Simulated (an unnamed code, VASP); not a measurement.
**Two plane-wave programs on Tl7Hg4**

Contents of INCAR:

```
PREC     = Accurate       # precision mode
ENCUT    = 400            # plane-wave cutoff, eV
EDIFF    = 1E-6           # SCF threshold, eV
ISMEAR   = -1             # smearing method
SIGMA    = 0.1            # smearing width, eV
LREAL    = F              # projectors in reciprocal space
LASPH    = T              # aspherical terms in the spheres
NELM     = 120            # most SCF steps
ALGO     = Normal         # electronic algorithm
ISIF     = 2              # what is computed and relaxed
LWAVE    = F              # write WAVECAR
LCHARG   = T              # write CHGCAR
GGA      = PE             # functional
LELF     = T              # ELF
LVHAR    = T            
NBANDS   = 80             # bands
GGA_COMPAT= F
```

File KPOINTS:

```
regular mesh
0
Gamma
  2 4 4
```

Contents of POSCAR:

```
Tl7Hg4
1.0
    0.1218930000      7.6637270000      5.9182140000
    3.7210950000     -3.7395180000      2.9184010000
    3.8695980000      3.8747160000     -2.9356500000
Hg Tl
4 7
Direct
    0.1328860000      0.1125440000      0.8792450000
    0.6185390000      0.6272280000      0.3771110000
    0.3825050000      0.3738950000      0.6122100000
    0.8738710000      0.8543010000      0.1233290000
    0.3311080000      0.8331660000      0.4810450000
    0.8271820000      0.3266510000      0.9766350000
    0.0764190000      0.2532300000      0.4348980000
    0.5841260000      0.7685400000      0.9207720000
    0.1705450000      0.6755740000      0.0219470000
    0.4209160000      0.2682330000      0.0828130000
    0.9150640000      0.7566070000      0.5821320000
```

Input for the unnamed code:

```yaml
crystal:
  lattice:
    - [0.121893, 7.663727, 5.918214]
    - [3.721095, -3.739518, 2.918401]
    - [3.869598, 3.874716, -2.93565]
  atoms:
    - { symbol: Hg, position: [0.132886, 0.112544, 0.879245] }
    - { symbol: Hg, position: [0.618539, 0.627228, 0.377111] }
    - { symbol: Hg, position: [0.382505, 0.373895, 0.61221] }
    - { symbol: Hg, position: [0.873871, 0.854301, 0.123329] }
    - { symbol: Tl, position: [0.331108, 0.833166, 0.481045] }
    - { symbol: Tl, position: [0.827182, 0.326651, 0.976635] }
    - { symbol: Tl, position: [0.076419, 0.25323, 0.434898] }
    - { symbol: Tl, position: [0.584126, 0.76854, 0.920772] }
    - { symbol: Tl, position: [0.170545, 0.675574, 0.021947] }
    - { symbol: Tl, position: [0.420916, 0.268233, 0.082813] }
    - { symbol: Tl, position: [0.915064, 0.756607, 0.582132] }
hamiltonian:
  xc: pbe
  pseudopotentials: { kind: paw }
basis:
  ecutwfc: 420
kpoints:
  mp_grid: { grid: [2, 4, 4] }
scf:
  occupations: { method: fermi_dirac, width: 0.1 }
  lower_state_search: "off"
  algorithm: density_mixing
  max_iter: 50
  mixing: { algorithm: anderson, ndim: 1, beta: 1.0, preconditioner: kerker }
output:
  forces: true
  stress: true
```

Alike in both runs: task single point; functional PBE; k mesh 2 × 4 × 4; occupations fermi-dirac, width 0.1 eV; no spin polarisation.

```csv
,VASP,unnamed code
version,VASP 6.6.1,unnamed code
potentials or method,"VASP PAW PBE potentials, release 64 (Hg, Tl_d)","PAW, plane waves, scalar-relativistic"
plane-wave cutoff (eV),400,420
valence electrons in the cell,139,171
```

|  | VASP | unnamed code | unnamed code less VASP |
| --- | --- | --- | --- |
| pressure (GPa) | 2.1 | 2.1 | -0.03 |
| traceless stress, the component that is largest in VASP (GPa) | 0.53 | 0.46 | -0.078 |
| rms of the force components (eV/Å) | 0.234 | 0.229 | -0.0046 |

Atom by atom the forces differ by 0.006 eV/Å (rms over components). With one functional, cell and mesh, what is left measures potentials, basis and numerics. VASP's potentials hold 139 valence electrons a cell and the unnamed code's 171, so a difference there can come from the potentials and not from the codes.

Neither program's run includes spin-orbit coupling.
